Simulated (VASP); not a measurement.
Input of a VASP 6.6.1 run:

POSCAR

```
CaO
1.0
    2.7954999156      0.0000000000      0.0000000000
    0.0000000000      2.7954999156      0.0000000000
    0.0000000000      0.0000000000      2.9012237600
Ca O
1 1
Direct
    0.0000000000      0.0000000000      0.0000000000
    0.5000000000      0.5000000000      0.5000000000
```

The input INCAR.step1:

```
SYSTEM = CaO
PREC = Accurate
ENCUT = 520
ISMEAR = 0
SIGMA = 0.01
LREAL = .False.
LASPH = .True.
NELM = 100
NBANDS = 15
GGA = PE
ALGO = Normal
EDIFF = 1E-4
LWAVE = .True.
LCHARG = .False.
```

File INCAR.step2:

```
SYSTEM = CaO
PREC = Accurate
ENCUT = 520
EDIFF = 1E-6
ISMEAR = 0
SIGMA = 0.01
LREAL = .False.
LASPH = .True.
NELM = 100
ALGO = Normal
ISIF = 2
LWAVE = .False.
LCHARG = .False.
METAGGA = R2SCAN
LMIXTAU = .True.
NBANDS = 15
ISTART = 1
```

The input KPOINTS:

```
regular mesh
0
Gamma
  8 8 8
  0 0 0
```

Potentials or basis: VASP PAW PBE potentials, release 64 (Ca_sv, O).

Command:

```sh
$ cat potpaw_PBE.64/Ca_sv/POTCAR potpaw_PBE.64/O/POTCAR > POTCAR
$ cp INCAR.step1 INCAR
$ mpirun -np 1 vasp_std > vasp.out
$ cp INCAR.step2 INCAR
$ mpirun -np 1 vasp_std > vasp.out
```

Question: Estimate the pressure.

Answer: 12.4 GPa.

Question: Estimate the band gap on the k mesh.

Answer: 3.11 eV (least direct gap 3.38 eV).

Stress tensor (GPa, compression positive):
```
17.89  0.00  0.00
 0.00 17.89  0.00
 0.00  0.00  1.50
```

Caveat: the cell differs from its parent crystal (epitaxial xy strain -3.7%); the stress differs along the axes, from 1 to 18 GPa; the structure was generated, so it needn't be the stable form of CaO; the PAW data sets were made with another functional, which shifts forces and pressure a little. A k mesh can miss the band edges.

Time and hardware: the r2SCAN single point behind this (2 atoms in its input) took 43 s on one MPI rank of Intel Xeon Platinum 8488C (Sapphire Rapids). The host was shared with other jobs, which can slow a run.
